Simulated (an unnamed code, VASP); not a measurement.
**SnO in VASP and in the unnamed code**

Contents of INCAR:

```
SYSTEM = SnO
  ALGO = Normal
  EDIFF = 1E-6
  ENCUT = 520
  GGA = PS
  ISIF = 2
  ISMEAR = 0
  LASPH = .TRUE.
  LCHARG = .FALSE.
  LREAL = .FALSE.
  LWAVE = .FALSE.
  NBANDS = 28
  NELM = 80
  PREC = Accurate
  SIGMA = 0.15
```

The input KPOINTS:

```
k-points
0
G
  12 12 10
  0 0 0
```

Contents of POSCAR:

```
SnO
1.0
    3.7003422336      0.0000000000      0.0000000000
    0.0000000000      3.7003422336      0.0000000000
    0.0000000000      0.0000000000      4.6197443260
Sn O
2 2
Direct
    0.0000000000      0.5000000000      0.2425296443
    0.5000000000      0.0000000000      0.7574703557
    0.0000000000      0.0000000000      0.0000000000
    0.5000000000      0.5000000000      0.0000000000
```

Input for the unnamed code:

```yaml
crystal:
  lattice:
    - [3.7003422336, 0.0, 0.0]
    - [0.0, 3.7003422336, 0.0]
    - [0.0, 0.0, 4.619744326]
  atoms:
    - { symbol: Sn, position: [0.0, 0.5, 0.2425296443] }
    - { symbol: Sn, position: [0.5, 0.0, 0.7574703557] }
    - { symbol: O, position: [0.0, 0.0, 0.0] }
    - { symbol: O, position: [0.5, 0.5, 0.0] }
basis:
  ecutwfc: 520.0
kpoints:
  mp_grid: { grid: [12, 12, 10] }
hamiltonian:
  xc: pbesol
scf:
  occupations: { method: gaussian, width: 0.15 }
output:
  forces: true
  stress: true
  eigenvalues: true
```

Alike in both runs: task single point; functional PBEsol; k mesh 12 × 12 × 10; occupations gaussian, width 0.15 eV; no spin polarisation.

|  | VASP | unnamed code |
| --- | --- | --- |
| version | VASP 6.6.1 | unnamed code |
| potentials or method | VASP PAW PBE potentials, release 64 (Sn_d, O) | scalar-relativistic, plane waves, PAW |
| plane-wave cutoff (eV) | 520 | 520 |
| valence electrons in the cell | 40 | 40 |

|  | VASP | unnamed code | unnamed code less VASP |
| --- | --- | --- | --- |
| gap on the k mesh at the Fermi level (eV) | none | none | - |
| pressure (GPa) | 10.1 | 9.7 | -0.42 |
| traceless stress, the component that is largest in VASP (GPa) | -1.44 | -1.43 | +0.012 |
| rms of the force components (eV/Å) | 0.576 | 0.531 | -0.0451 |

VASP's potentials were made for PBE, not for PBEsol. Atom by atom the forces differ by 0.045 eV/Å (rms over components). A gap of «none» marks a metal or a gap that the smearing closes. With one functional, cell and mesh, what is left measures potentials, basis and numerics.

Run times:

|  | VASP | unnamed code |
| --- | --- | --- |
| wall time | not given | 17 s |
| run on | 1 core | 1 thread |
| processor | Intel Xeon 6975P-C (Granite Rapids) | Intel Xeon Platinum 8259CL (Skylake/Cascade Lake) |
| launch command | `mpirun -np 1 vasp_std > vasp.out` | `dft run input.yaml --threads 1 --pin off --max-ram 2048MiB --backend cpu --events-out ev --progress --plain --runs-dir out` |

Each run was timed once on a host shared with other jobs, which can slow it. A time includes anything else that the run computed. The unnamed code was a development build.
